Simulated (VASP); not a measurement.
ScCr2:

```
Sc Cr
1.0
     3.59514    0.00000    0.00000
    -1.79757    3.11348    0.00000
     0.00000    0.00000    4.50102
Sc Cr
1 2
Cartesian
  0.0000 0.0000 0.0000
  0.0000 2.0757 2.2505
  1.7976 1.0378 2.2505
```

| Quantity | Value |
| --- | --- |
| Program | VASP 6.6.1 |
| Task | relaxation of cell and atoms |
| Functional | PBE |
| Potentials or basis | VASP PAW PBE potentials, release 64 (Sc_sv, Cr_pv) |
| Cutoff | 600 eV |
| k mesh | 12 × 12 × 10 |
| Occupations | gaussian, width 0.1 eV |
| Spin | no spin polarisation |

At the start: pressure 0.5 GPa; volume 16.79 Å³/atom.

Problem. How do energy, volume and symmetry change on relaxing?

Solution. Over 5 steps the energy falls by 2.2 meV/atom; space group P6/mmm (No. 191, to 0.1 Å) before and after.

The path:
```csv
step,energy change (eV),largest force (eV/Å),pressure (GPa),volume (Å³)
1,0.0000,0.0000,0.48,50.38
2,-0.0049,0.0000,-0.63,50.74
3,-0.0050,0.0000,-0.83,50.80
4,-0.0066,0.0000,0.20,50.32
5,-0.0066,0.0000,-0.04,50.38
```

Final structure:
```
CELL_PARAMETERS angstrom
3.62374 0.00000 0.00000
-1.81187 3.13825 0.00000
0.00000 0.00000 4.43043
ATOMIC_POSITIONS crystal
Sc 0.00000 0.00000 0.00000
Cr 0.33333 0.66667 0.50000
Cr 0.66667 0.33333 0.50000
```

Caveat: the run has no spin polarisation.

Cost: the PBE cell relaxation behind this (3 atoms in its input) needed 7.7 min of wall time on one MPI rank of Intel Xeon Platinum 8488C (Sapphire Rapids). Launch command: `mpirun -np 1 vasp_std > vasp.out`. The host was shared with other jobs, which can slow a run.
